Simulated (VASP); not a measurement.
Write the native input for VASP 6.6.1 that does the following.

| Property | Result |
| --- | --- |
| Task | relaxation of the atoms |
| Functional | PBE |
| Potentials or basis | VASP PAW PBE potentials, release 64 (Si, N) |
| Cutoff | 520 eV |
| k mesh | 6 × 6 × 6 |
| Occupations | gaussian, width 0.02 eV |
| Spin | no spin polarisation |
| Dipole correction | no |
| Further INCAR settings | ALGO = Normal; EDIFF = 1e-07; IBRION = 2; EDIFFG = -0.01; NSW = 50 |

The structure of Si3N4 lies in POSCAR:

```
Si3N4
1.0
    0.0000000000      3.8552763571      3.8552763571
    3.8552763571      0.0000000000      3.8552763571
    3.8552763571      3.8552763571      0.0000000000
Si N
6 8
Direct
    0.1250000000      0.1250000000      0.6250000000
    0.1250000000      0.6250000000      0.1250000000
    0.6250000000      0.1250000000      0.1250000000
    0.1250000000      0.1250000000      0.1250000000
    0.7500000000      0.7500000000      0.7500000000
    0.5000000000      0.5000000000      0.5000000000
    0.3675422916      0.3675422916      0.3675422916
    0.3526268749      0.8824577084      0.8824577084
    0.8824577084      0.8824577084      0.3526268749
    0.8824577084      0.3526268749      0.8824577084
    0.3675422916      0.3675422916      0.8973731251
    0.3675422916      0.8973731251      0.3675422916
    0.8824577084      0.8824577084      0.8824577084
    0.8973731251      0.3675422916      0.3675422916
```

One way to write it, as run:

INCAR

```
SYSTEM = Si3N4
PREC     = Accurate       ! precision mode
ENCUT    = 520            ! plane-wave cutoff, eV
EDIFF    = 1E-7           ! SCF threshold, eV
ISMEAR   = 0              ! smearing method
SIGMA    = 0.02           ! smearing width, eV
LREAL    = .FALSE.        ! projectors in reciprocal space
LASPH    = .TRUE.         ! aspherical terms in the spheres
NELM     = 80             ! most SCF steps
ALGO     = Normal         ! electronic algorithm
ISIF     = 2              ! what is computed and relaxed
LWAVE    = .FALSE.        ! write WAVECAR
LCHARG   = .FALSE.        ! write CHGCAR
GGA      = PE             ! functional
IBRION   = 2              ! ionic algorithm
NSW      = 50             ! ionic steps
EDIFFG   = -0.01          ! ionic threshold
```

KPOINTS

```
regular mesh
0
G
  6 6 6
  0 0 0
```

Potentials or basis: VASP PAW PBE potentials, release 64 (Si, N).

Run with:

```console
$ cat potpaw_PBE.64/Si/POTCAR potpaw_PBE.64/N/POTCAR > POTCAR
$ mpirun -np 1 vasp_std > vasp.out
```

Results of the run:

```
Energy gained by relaxing : 0.1 meV/atom
Ionic steps               : 3
Pressure after relaxing   : 9.3 GPa
Band gap on the k mesh    : 3.45 eV (least direct gap 3.48 eV)
```

Wall time 2.5 min on 1 thread of Intel Xeon 8481C, with other jobs on the host, peak memory 0.28 GiB.
